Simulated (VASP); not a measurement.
# BiP3S2 (I4/mmm) in VASP: single point with PBE

Aim: the single point of BiP3S2 with PBE.

Everything below comes from runs of VASP 6.6.1. Logs are shortened: lines on timing, memory, paths and dates and some standing lists are left out, and cuts for length are marked.

## Step 1: The cell of the first run

It takes space group I4/mmm (No. 139, tetragonal). The conventional cell has a = 4.515 Å, b = 4.515 Å, c = 12.294 Å, α = 90.00°, β = 90.00°, γ = 90.00°. Bi (site symmetry 4/mmm) has 12 P at 3.19 to 3.81 Å and 10 S at 3.70 to 4.02 Å within 4.2 Å. P (site symmetry -4m2) has 4 S at 2.34 Å and 4 P at 3.19 Å within 3.2 Å. Within 3.2 Å of P (site symmetry 4/mmm) lie 2 S at 2.44 Å and 4 Bi at 3.19 Å. S (site symmetry 4mm) has 5 P at 2.34 to 2.44 Å within 3.1 Å.

The cell was generated, and may not be a known phase.

## Step 2: Single point, PBE

The input, INCAR:

```
ALGO = Normal
EDIFF = 1E-6
ENCUT = 500
GGA = PE
GGA_COMPAT = F
ISIF = 2
ISMEAR = 0
LASPH = T
LCHARG = F
LREAL = F
LWAVE = F
NBANDS = 30
NELM = 120
PREC = Accurate
SIGMA = 0.2
```

The input, KPOINTS:

```
k-points
0
Gamma
  5 5 5
```

The input, POSCAR:

```
BiP3S2
1.0
   -2.2575477169      2.2575477169      6.1468637953
    2.2575477169     -2.2575477169      6.1468637953
    2.2575477169      2.2575477169     -6.1468637953
Bi P S
1 3 2
Direct
    0.0000000000      0.0000000000      0.0000000000
    0.7500000000      0.2500000000      0.5000000000
    0.5000000000      0.5000000000      0.0000000000
    0.2500000000      0.7500000000      0.5000000000
    0.6987274358      0.6987274358      0.0000000000
    0.3012725642      0.3012725642      0.0000000000
```

Potentials or basis: VASP PAW PBE potentials, release 64 (Bi_d, P, S).

Started as:

```sh
cat potpaw_PBE.64/Bi_d/POTCAR potpaw_PBE.64/P/POTCAR potpaw_PBE.64/S/POTCAR > POTCAR
mpirun -np 1 vasp_std > vasp.out
```

OUTCAR:

```text
EDIFF = 1E-6
   ENCUT = 500
   GGA = PE
   ISIF = 2
   ISMEAR = 0
   LASPH = T
   LREAL = F
   NELM = 120
   PREC = Accurate

 ion  position               nearest neighbor table
   1  0.000  0.000  0.000-   3 3.19   3 3.19   3 3.19   3 3.19
   2  0.750  0.250  0.500-   6 2.34   5 2.34   6 2.34   5 2.34
   3  0.500  0.500  0.000-   5 2.44   6 2.44   1 3.19   1 3.19   1 3.19   1 3.19
   4  0.250  0.750  0.500-   6 2.34   5 2.34   6 2.34   5 2.34
   5  0.699  0.699  0.000-   4 2.34   2 2.34   2 2.34   4 2.34   3 2.44
   6  0.301  0.301  0.000-   2 2.34   4 2.34   4 2.34   2 2.34   3 2.44

  LATTYP: Found a body centered tetragonal cell.
 ALAT       =     4.5150954338
 C/A-ratio  =     2.7228057016

  Lattice vectors:

 A1 = (  -2.2575477169,   2.2575477169,   6.1468637953)
 A2 = (   2.2575477169,  -2.2575477169,   6.1468637953)
 A3 = (   2.2575477169,   2.2575477169,  -6.1468637953)

Analysis of symmetry for initial positions (statically):
=====================================================================
 Subroutine PRICEL returns:
 Original cell was already a primitive cell.

 Routine SETGRP: Setting up the symmetry group for a
 body centered tetragonal supercell.

 Subroutine GETGRP returns: Found 16 space group operations
 (whereof 16 operations were pure point group operations)
 out of a pool of 16 trial point group operations.

The static configuration has the point symmetry D_4h.

Analysis of symmetry for dynamics (positions and initial velocities):
=====================================================================
 Subroutine PRICEL returns:
 Original cell was already a primitive cell.

 Routine SETGRP: Setting up the symmetry group for a
 body centered tetragonal supercell.

 Subroutine GETGRP returns: Found 16 space group operations
 (whereof 16 operations were pure point group operations)
 out of a pool of 16 trial point group operations.

The dynamic configuration has the point symmetry D_4h.

 Subroutine INISYM returns: Found 16 space group operations
 (whereof 16 operations are pure point group operations),
 and found     1 'primitive' translations

----------------------------------------------------------------------------------------

                                     Primitive cell

  volume of cell :     125.3105

  direct lattice vectors                    reciprocal lattice vectors
    -2.257547717  2.257547717  6.146863795     0.000000000  0.221479261  0.081342294
     2.257547717 -2.257547717  6.146863795     0.221479261  0.000000000  0.081342294
     2.257547717  2.257547717 -6.146863795     0.221479261  0.221479261  0.000000000

  length of vectors
     6.926541554  6.926541554  6.926541554     0.235944129  0.235944129  0.313218975

  position of ions in fractional coordinates (direct lattice)
     0.000000000  0.000000000  0.000000000
     0.750000000  0.250000000  0.500000000
     0.500000000  0.500000000  0.000000000
     0.250000000  0.750000000  0.500000000
     0.698727436  0.698727436  0.000000000
     0.301272564  0.301272564  0.000000000

  ion indices of the primitive-cell ions
   primitive index   ion index
                 1           1
                 2           2
                 3           3
                 4           4
                 5           5
                 6           6

----------------------------------------------------------------------------------------

 KPOINTS: k-points

Automatic generation of k-mesh.
 Grid dimensions read from file:
 generate k-points for:    5    5    5

 Generating k-lattice:

  Cartesian coordinates                     Fractional coordinates (reciprocal lattice)
     0.000000000  0.044295852  0.016268459     0.200000000 -0.000000000  0.000000000
     0.044295852  0.000000000  0.016268459    -0.000000000  0.200000000  0.000000000
     0.044295852  0.044295852  0.000000000     0.000000000  0.000000000  0.200000000

  Length of vectors
     0.047188826  0.047188826  0.062643795

  Shift w.r.t. Gamma in fractional coordinates (k-lattice)
     0.000000000  0.000000000  0.000000000

 Subroutine IBZKPT returns following result:
 ===========================================

 Found     18 irreducible k-points:

 Following reciprocal coordinates:
            Coordinates               Weight
  0.000000  0.000000  0.000000      1.000000
  0.200000  0.000000 -0.000000      8.000000
  0.400000  0.000000 -0.000000      8.000000
  0.200000  0.200000 -0.000000      8.000000
  0.400000  0.200000 -0.000000     16.000000
 -0.400000  0.200000  0.000000     16.000000
[... 10 lines left out ...]
 -0.400000  0.400000  0.400000      4.000000
 -0.400000 -0.400000  0.400000      2.000000
   k-points           NKPTS =     18   k-points in BZ     NKDIM =     18   number of bands    NBANDS=     30
   number of dos      NEDOS =    301   number of ions     NIONS =      6
   total plane-waves  NPLWV = 157464
   dimension x,y,z NGX =    54 NGY =   54 NGZ =   54
   dimension x,y,z NGXF=   108 NGYF=  108 NGZF=  108
   ions per type =               1   3   2
   NGX,Y,Z   is equivalent  to a cutoff of  12.96, 12.96, 12.96 a.u.
   NGXF,Y,Z  is equivalent  to a cutoff of  25.92, 25.92, 25.92 a.u.
 SYSTEM =  unknown system
   PREC   = accura    normal or accurate (medium, high low for compatibility)
   ISTART =      0    job   : 0-new  1-cont  2-samecut
   ICHARG =      2    charge: 1-file 2-atom 10-const
   ISPIN  =      1    spin polarized calculation?
   LNONCOLLINEAR =      F non collinear calculations
   LSORBIT =      F    spin-orbit coupling
   LASPH  =      T    aspherical Exc in radial PAW
   ENCUT  =  500.0 eV  36.75 Ry    6.06 a.u.  12.63 12.63 12.63*2*pi/ulx,y,z
   NELM   =    120;   NELMIN=  2; NELMDL= -5     # of ELM steps
   EDIFF  = 0.1E-05   stopping-criterion for ELM
   LREAL  =      F    real-space projection
   EDIFFG = 0.1E-04   stopping-criterion for IOM
   NSW    =      0    number of steps for IOM
   IBRION =     -1    ionic relax: 0-MD 1-quasi-New 2-CG
   NFREE  =      0    steps in history (QN), initial steepest desc. (CG)
   ISIF   =      2    stress and relaxation
   ISYM   =      2    0-nonsym 1-usesym 2-fastsym
   POTIM  = 0.5000    time-step for ionic-motion
   TEBEG  =    0.0;   TEEND  =   0.0 temperature during run
   PSTRESS=    0.0 pullay stress
   NELECT =      42.0000    total number of electrons
   NUPDOWN=      -1.0000    fix difference up-down
   EMIN   =  10.00;   EMAX   =-10.00  energy-range for DOS
   EFERMI =   0.00;   METHOD = LEGACY
   ISMEAR =     0;   SIGMA  =   0.20  broadening in eV -4-tet -1-fermi 0-gaus
   EFERMI_NEDOS =   21; number of points for ismear=-14 and -15
   IALGO  =     38    algorithm
   IMIX   =      4    mixing-type and parameters
     AMIX     =   0.40;   BMIX     =  1.00
     AMIX_MAG =   1.60;   BMIX_MAG =  1.00
  volume/ion in A,a.u.               =      20.89       140.94
  Fermi-wavevector in a.u.,A,eV,Ry     =   1.137179  2.148956 17.594724  1.293176
  Thomas-Fermi vector in A             =   2.273884
   LORBIT       =      0    0 simple, 1 ext, 2 COOP (PROOUT), +10 PAW based schemes
   GGA     = PE    functional components
   LHFCALC =     F    Hartree Fock is set to
   AEXX    =    0.0000 exact exchange contribution
   IVDW    =     0    specifies the selected vdW correction
   LEPSILON=     F    determine dielectric tensor
   LRPA    =     F    only Hartree local field effects (RPA)
 non-spin polarized calculation
 Gauss-broadening in eV      SIGMA  =   0.20
  energy-cutoff  :      500.00
  volume of cell :      125.31
 maximum number of plane-waves:      3198
 NGX is ok and might be reduce to    54

 number of electron      42.0000000 magnetization

 Free energy of the ion-electron system (eV)
  ---------------------------------------------------
  ext. energy  EPLUGINS =         0.00000000
  ---------------------------------------------------
  free energy    TOTEN  =       -25.03666737 eV

  energy without entropy =      -24.98361000  energy(sigma->0) =      -25.01013868

 E-fermi :   6.7581     XC(G=0): -10.0643

 val. band max:        6.7328951402   @ k =  -0.4000   0.4000   0.0000
 cond. band min:       6.7696692748   @ k =  -0.2000  -0.4000   0.2000
 fundamental gap:      0.0367741346
 Fermi energy:         6.7581159412

 k-point     1 :       0.0000    0.0000    0.0000
  band No.  band energies     occupation
      1     -16.3371      2.00000
      2     -16.3224      2.00000
      3     -16.2838      2.00000
      4     -16.2838      2.00000
      5     -16.2687      2.00000
      6     -10.3124      2.00000
[... 22 lines left out ...]
     29      11.0231      0.00000
     30      11.0231      0.00000

 k-point     2 :       0.2000    0.0000   -0.0000
  band No.  band energies     occupation
      1     -16.3350      2.00000
      2     -16.3235      2.00000
      3     -16.2847      2.00000
      4     -16.2838      2.00000
      5     -16.2675      2.00000
      6     -10.0805      2.00000
[... 22 lines left out ...]
     29      11.2688      0.00000
     30      11.6556      0.00000

 k-point     3 :       0.4000    0.0000   -0.0000
  band No.  band energies     occupation
      1     -16.3316      2.00000
      2     -16.3254      2.00000
      3     -16.2861      2.00000
      4     -16.2836      2.00000
      5     -16.2655      2.00000
      6      -9.4225      2.00000
[... 22 lines left out ...]
     29      10.9774      0.00000
     30      13.0088      0.00000

 k-point     4 :       0.2000    0.2000   -0.0000
  band No.  band energies     occupation
      1     -16.3327      2.00000
      2     -16.3249      2.00000
      3     -16.2846      2.00000
      4     -16.2846      2.00000
      5     -16.2664      2.00000
      6      -9.8431      2.00000
[... 418 lines left out ...]
     29      11.3912      0.00000
     30      11.5689      0.00000

 k-point    17 :      -0.4000    0.4000    0.4000
  band No.  band energies     occupation
      1     -16.3350      2.00000
      2     -16.3235      2.00000
      3     -16.2847      2.00000
      4     -16.2837      2.00000
      5     -16.2674      2.00000
      6     -10.0168      2.00000
[... 22 lines left out ...]
     29      11.7448      0.00000
     30      11.8823      0.00000

 k-point    18 :      -0.4000   -0.4000    0.4000
  band No.  band energies     occupation
      1     -16.3372      2.00000
      2     -16.3224      2.00000
      3     -16.2838      2.00000
      4     -16.2838      2.00000
      5     -16.2685      2.00000
      6     -10.2511      2.00000
[... 22 lines left out ...]
     29      10.8272      0.00000
     30      12.2778      0.00000

------------------------ aborting loop because EDIFF is reached ----------------------------------------

  FORCE on cell =-STRESS in cart. coord.  units (eV):
  Direction    XX          YY          ZZ          XY          YZ          ZX
  --------------------------------------------------------------------------------------
  -------------------------------------------------------------------------------------
  Total       -0.3594651     -0.3594651      0.3426945      0.0000000      0.0000000      0.0000000
  in kB       -4.5959985     -4.5959985      4.3815752      0.0000000      0.0000000      0.0000000
  external PRESSURE =      -1.6034739 kB  Pullay stress =       0.0000000 kB

 VOLUME and BASIS-vectors are now :
 -----------------------------------------------------------------------------
  energy-cutoff  :      500.00
  volume of cell :      125.31
      direct lattice vectors                 reciprocal lattice vectors
    -2.257547717  2.257547717  6.146863795     0.000000000  0.221479261  0.081342294
     2.257547717 -2.257547717  6.146863795     0.221479261  0.000000000  0.081342294
     2.257547717  2.257547717 -6.146863795     0.221479261  0.221479261  0.000000000

 POSITION                                       TOTAL-FORCE (eV/Angst)
 -----------------------------------------------------------------------------------
      0.00000      0.00000      0.00000        -0.000000     -0.000000      0.000000
     -0.00000      2.25755      3.07343        -0.000000     -0.000000     -0.000000
      0.00000      0.00000      6.14686        -0.000000     -0.000000      0.000000
      2.25755     -0.00000      3.07343        -0.000000     -0.000000      0.000000
      0.00000      0.00000      8.58996         0.000000      0.000000      0.036397
      0.00000      0.00000      3.70376        -0.000000     -0.000000     -0.036397
 -----------------------------------------------------------------------------------
    total drift:                                0.000000      0.000000      0.000000

  FREE ENERGIE OF THE ION-ELECTRON SYSTEM (eV)
  ---------------------------------------------------
  free  energy   TOTEN  =       -25.0366673660 eV

  energy  without entropy=      -24.9836099968  energy(sigma->0) =      -25.01013868
```

It took 75 s on 1 thread of Intel Xeon 8481C, shared host; peak memory 0.42 GiB.

Results:

| Quantity | Value |
| --- | --- |
| Free energy | -25.0367 eV |
| Pressure | -0.2 GPa |
| Largest force | 0.036 eV/Å |
| Band gap on the k mesh | zero (bands 21 and 22 overlap by 0.76 eV) |

Forces in eV/Å, atoms in the order of the input:
```
Bi   0.000  0.000  0.000
P    0.000  0.000  0.000
P    0.000  0.000  0.000
P    0.000  0.000  0.000
S    0.000  0.000  0.036
S    0.000  0.000 -0.036
```

Caveat: spin-orbit coupling is left out, which moves the levels of the heavy elements.

The gap in the log of VASP goes by the Fermi energy; the results here count the filled bands.